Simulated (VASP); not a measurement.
# BeH2 (P2) in VASP: further runs, part 2 of 2

VASP 6.6.1. Earlier steps stand in the parts before.

### Step 4. Relaxation of cell and atoms, PBE

INCAR

```
PREC = Accurate ; ENCUT = 600
EDIFF = 1E-7 ; ISMEAR = 0
SIGMA = 0.02 ; LREAL = False
LASPH = True ; NELM = 120
ALGO = Normal ; ISIF = 3
LWAVE = False ; LCHARG = False
GGA = PE ; IBRION = 2
NSW = 100 ; EDIFFG = -0.01
GGA_COMPAT = False ; NELMIN = 4
```

KPOINTS

```
regular mesh
0
Gamma
  6 4 6
```

POSCAR

```
BeH2
1.0
    4.2293460549      0.0000000000      0.0000000000
    0.0000000000      5.2836389575      0.0000000000
   -0.0064357251      0.0000000000      4.5956221378
Be H
4 8
Direct
    0.1444583428      0.1202581652      0.7574313648
    0.5000000000      0.8192986071      0.0000000000
    0.8555416572      0.1202581652      0.2425686352
    0.0000000000      0.5127278473      0.0000000000
    0.4402671951      0.9858273957      0.7534497662
    0.0000000000      0.0108827475      0.0000000000
    0.0000000000      0.0212106617      0.5000000000
    0.1628756521      0.3892090240      0.7589392038
    0.5597328049      0.9858273957      0.2465502338
    0.2562339957      0.6559298682      0.1298648446
    0.7437660043      0.6559298682      0.8701351554
    0.8371243479      0.3892090240      0.2410607962
```

Potentials or basis: VASP PAW PBE potentials, release 64 (Be, H).

Launch:

```
$ cat potpaw_PBE.64/Be/POTCAR potpaw_PBE.64/H/POTCAR > POTCAR
$ mpirun -np 1 vasp_std > vasp.out
```

OUTCAR:

```text
PREC = Accurate
   ENCUT = 600
   EDIFF = 1E-7
   ISMEAR = 0
   LREAL = False
   LASPH = True
   NELM = 120
   ISIF = 3
   GGA = PE
   IBRION = 2
   NSW = 100
   EDIFFG = -0.01
   NELMIN = 4

 ion  position               nearest neighbor table
   1  0.144  0.120  0.757-   6 1.40   8 1.42   7 1.43   5 1.44
   2  0.500  0.819  0.000-   5 1.46   9 1.46  10 1.47  11 1.47
   3  0.856  0.120  0.243-   6 1.40  12 1.42   7 1.43   9 1.44
   4  0.000  0.513  0.000-  10 1.45  11 1.45   8 1.46  12 1.46
   5  0.440  0.986  0.753-   1 1.44   2 1.46
   6  0.000  0.011  0.000-   1 1.40   3 1.40
   7  0.000  0.021  0.500-   1 1.43   3 1.43
   8  0.163  0.389  0.759-   1 1.42   4 1.46
   9  0.560  0.986  0.247-   3 1.44   2 1.46
  10  0.256  0.656  0.130-   4 1.45   2 1.47
  11  0.744  0.656  0.870-   4 1.45   2 1.47
  12  0.837  0.389  0.241-   3 1.42   4 1.46

  LATTYP: Found a simple monoclinic cell.
 ALAT       =     4.2293460549
 B/A-ratio  =     1.2492803589
 C/A-ratio  =     1.0866045446
[... 695 lines left out ...]
     13       6.0267      0.00000
     14       6.4029      0.00000
     15       6.8146      0.00000

 [... further k-points ...]

------------------------ aborting loop because EDIFF is reached ----------------------------------------

  FORCE on cell =-STRESS in cart. coord.  units (eV):
  Direction    XX          YY          ZZ          XY          YZ          ZX
  --------------------------------------------------------------------------------------
  -------------------------------------------------------------------------------------
  Total        0.0276484      0.0236210      0.0199632      0.0000000      0.0000000      0.0006495
  in kB        0.4310345      0.3682481      0.3112230      0.0000000      0.0000000      0.0101254
  external PRESSURE =       0.3701685 kB  Pullay stress =       0.0000000 kB

 VOLUME and BASIS-vectors are now :
 -----------------------------------------------------------------------------
  energy-cutoff  :      600.00
  volume of cell :      102.77
      direct lattice vectors                 reciprocal lattice vectors
     4.230362734  0.000000000 -0.000417931     0.236386384  0.000000000  0.000354398
     0.000000000  5.285092557  0.000000000     0.000000000  0.189211445  0.000000000
    -0.006891398  0.000000000  4.596617821     0.000021493  0.000000000  0.217551293

 POSITION                                       TOTAL-FORCE (eV/Angst)
 -----------------------------------------------------------------------------------
      0.60580      0.63544      3.48088         0.001223      0.000608     -0.003080
      2.10829      4.33016      4.59641        -0.000000      0.000745      0.000000
      3.61767      0.63544      1.11532        -0.001223      0.000608      0.003080
     -0.00689      2.71084      4.59662        -0.000000      0.008531      0.000000
      1.85777      5.21005      3.46257         0.004368     -0.002357     -0.007761
     -0.00689      0.05708      4.59662        -0.000000     -0.002030      0.000000
     -0.00345      0.11209      2.29831        -0.000000     -0.002694      0.000000
      0.68381      2.05734      3.48814        -0.002947      0.002498     -0.002468
      2.36570      5.21005      1.13363        -0.004368     -0.002357      0.007761
      1.08310      3.46626      0.59712         0.005660     -0.003026      0.003843
      3.14037      3.46626      3.99908        -0.005660     -0.003026     -0.003843
      3.53966      2.05734      1.10806         0.002947      0.002498      0.002468
 -----------------------------------------------------------------------------------
    total drift:                                0.000000      0.000382     -0.000000

  FREE ENERGIE OF THE ION-ELECTRON SYSTEM (eV)
  ---------------------------------------------------
  free  energy   TOTEN  =       -42.2469896283 eV

  energy  without entropy=      -42.2469896283  energy(sigma->0) =      -42.24698963

 reached required accuracy - stopping structural energy minimisation
```

OSZICAR:

```text
N       E                     dE             d eps       ncg     rms          rms(c)
DAV:   1     0.912337952921E+01    0.91234E+01   -0.60016E+03  1800   0.927E+02
DAV:   2    -0.420388917985E+02   -0.51162E+02   -0.47568E+02  2449   0.144E+02
[... 13 lines left out ...]
       N       E                     dE             d eps       ncg     rms          rms(c)
DAV:   1    -0.422469899170E+02   -0.94134E-04   -0.13685E-03  1856   0.269E-01    0.127E-02
DAV:   2    -0.422469918301E+02   -0.19131E-05   -0.53757E-05  2633   0.538E-02    0.922E-03
DAV:   3    -0.422469898112E+02    0.20189E-05   -0.30499E-06  2206   0.148E-02    0.193E-03
DAV:   4    -0.422469897674E+02    0.43775E-07   -0.10905E-06  2521   0.732E-03    0.838E-04
DAV:   5    -0.422469896237E+02    0.14363E-06   -0.55621E-08  1264   0.189E-03    0.119E-04
DAV:   6    -0.422469896283E+02   -0.45758E-08   -0.16420E-08  1012   0.913E-04
   2 F= -.42246990E+02 E0= -.42246990E+02  d E =-.938181E-04
```

CONTCAR:

```text
BeH2
   1.00000000000000
     4.2303627336163991    0.0000000000000000   -0.0004179314826981
     0.0000000000000000    5.2850925568792579    0.0000000000000000
    -0.0068913978038683    0.0000000000000000    4.5966178210792412
  Be              H
     4     8
Direct
     0.1444369382521986    0.1202322324786791    0.7572823074305409
     0.5000000000000000    0.8193155568011740    1.0000000000000000
     0.8555630617478015    0.1202322324786791    0.2427176925694591
     0.0000000000000000    0.5129218847517192    1.0000000000000000
     0.4403779326517708    0.9858008230337693    0.7533258393823277
     0.0000000000000000    0.0108002781836187    1.0000000000000000
     0.0000000000000000    0.0212082646216788    0.5000000000000000
     0.1628806459364889    0.3892716354375130    0.7588635525588212
     0.5596220673482292    0.9858008230337693    0.2466741606176724
     0.2562408547698572    0.6558567017709438    0.1299267526468003
     0.7437591452301427    0.6558567017709438    0.8700732473531997
     0.8371193540635111    0.3892716354375130    0.2411364474411788

  0.00000000E+00  0.00000000E+00  0.00000000E+00
  0.00000000E+00  0.00000000E+00  0.00000000E+00
  0.00000000E+00  0.00000000E+00  0.00000000E+00
  0.00000000E+00  0.00000000E+00  0.00000000E+00
  0.00000000E+00  0.00000000E+00  0.00000000E+00
  0.00000000E+00  0.00000000E+00  0.00000000E+00
  0.00000000E+00  0.00000000E+00  0.00000000E+00
  0.00000000E+00  0.00000000E+00  0.00000000E+00
  0.00000000E+00  0.00000000E+00  0.00000000E+00
  0.00000000E+00  0.00000000E+00  0.00000000E+00
  0.00000000E+00  0.00000000E+00  0.00000000E+00
  0.00000000E+00  0.00000000E+00  0.00000000E+00
```

Run time: 80 s. Hardware: 1 thread of Intel Xeon Platinum 8559C (Emerald Rapids), shared host; peak memory 0.29 GiB.

Results:

* Free energy: -42.2470 eV
* Relaxed volume: 8.56 Å³/atom
* Relaxed cell: a = 4.230 Å, b = 5.285 Å, c = 4.597 Å, α = 90.00°, β = 90.09°, γ = 90.00°
* Space group after relaxing (to 0.1 Å): P2 (No. 3)
* Energy gained by relaxing: 0.0 meV/atom
* Ionic steps: 2
* Pressure after relaxing: 0.0 GPa
* Largest force after relaxing: 0.009 eV/Å
* Band gap on the k mesh: 4.19 eV (least direct gap 5.06 eV)

Forces in eV/Å, atoms in the order of the input:
```
Be   0.001  0.001 -0.003
Be   0.000  0.001  0.000
Be  -0.001  0.001  0.003
Be   0.000  0.009  0.000
H    0.004 -0.002 -0.008
H    0.000 -0.002  0.000
H    0.000 -0.003  0.000
H   -0.003  0.002 -0.002
H   -0.004 -0.002  0.008
H    0.006 -0.003  0.004
H   -0.006 -0.003 -0.004
H    0.003  0.002  0.002
```

Final structure:
```
Be H
1.0
     4.23036    0.00000   -0.00042
     0.00000    5.28509    0.00000
    -0.00689    0.00000    4.59662
Be H
4 8
Direct
  0.14444 0.12023 0.75728
  0.50000 0.81932 0.00000
  0.85556 0.12023 0.24272
  0.00000 0.51292 0.00000
  0.44038 0.98580 0.75333
  0.00000 0.01080 0.00000
  0.00000 0.02121 0.50000
  0.16288 0.38927 0.75886
  0.55962 0.98580 0.24667
  0.25624 0.65586 0.12993
  0.74376 0.65586 0.87007
  0.83712 0.38927 0.24114
```

Levels at points of the mesh, in eV from the valence-band top:
| k point | band 6 | band 7 | band 8 | band 9 | band 10 | band 11 |
| --- | --- | --- | --- | --- | --- | --- |
| (0.00, 0.00, 0.00) | -1.54 | -1.18 | -0.92 | 5.95 | 6.42 | 6.51 |
| (0.50, 0.00, 0.00) | -1.82 | -1.53 | -0.87 | 4.19 | 5.79 | 6.75 |
| (0.00, 0.50, 0.00) | -1.55 | -1.20 | -0.82 | 4.73 | 6.25 | 6.96 |
| (0.50, 0.50, 0.00) | -1.34 | -1.30 | 0.00 | 5.06 | 5.87 | 6.67 |
| (0.00, 0.00, 0.50) | -1.36 | -0.88 | -0.86 | 4.76 | 5.80 | 6.79 |
| (0.50, 0.00, 0.50) | -2.09 | -1.39 | -1.37 | 5.03 | 5.67 | 5.82 |
| (0.00, 0.50, 0.50) | -1.21 | -0.72 | -0.55 | 5.16 | 6.46 | 6.68 |
| (0.50, 0.50, 0.50) | -2.41 | -1.96 | -0.35 | 5.11 | 6.67 | 7.97 |

### Step 5. Overview

| task | level | cell | cutoff (eV) | gap on the mesh (eV) | pressure (GPa) | largest force (eV/Å) |
| --- | --- | --- | --- | --- | --- | --- |
| single point | PBE | a = 4.232, b = 5.284, c = 4.595 Å, angles 90.0, 90.1, 90.0°, 12 atoms | 600 | 4.19 | 0.1 | 0.01 |
| single point | r2SCAN | a = 4.232, b = 5.284, c = 4.595 Å, angles 90.0, 90.1, 90.0°, 12 atoms | 660 | 4.63 | -0.5 | 0.10 |
| relaxation of cell and atoms | PBE | relaxed from a = 4.229, b = 5.284, c = 4.596 Å, angles 90.0, 90.1, 90.0°, 12 atoms | 600 | 4.19 | 0.0 | 0.01 |

Alike in all rows: potentials or basis VASP PAW PBE potentials, release 64 (Be, H); no spin polarisation; k mesh 6 × 4 × 6; smearing gaussian 0.02 eV.

Caveats: the PAW data sets were made with another functional, which shifts forces and pressure a little (at least some runs).

Absolute energies hang on the potentials; compare differences alone.
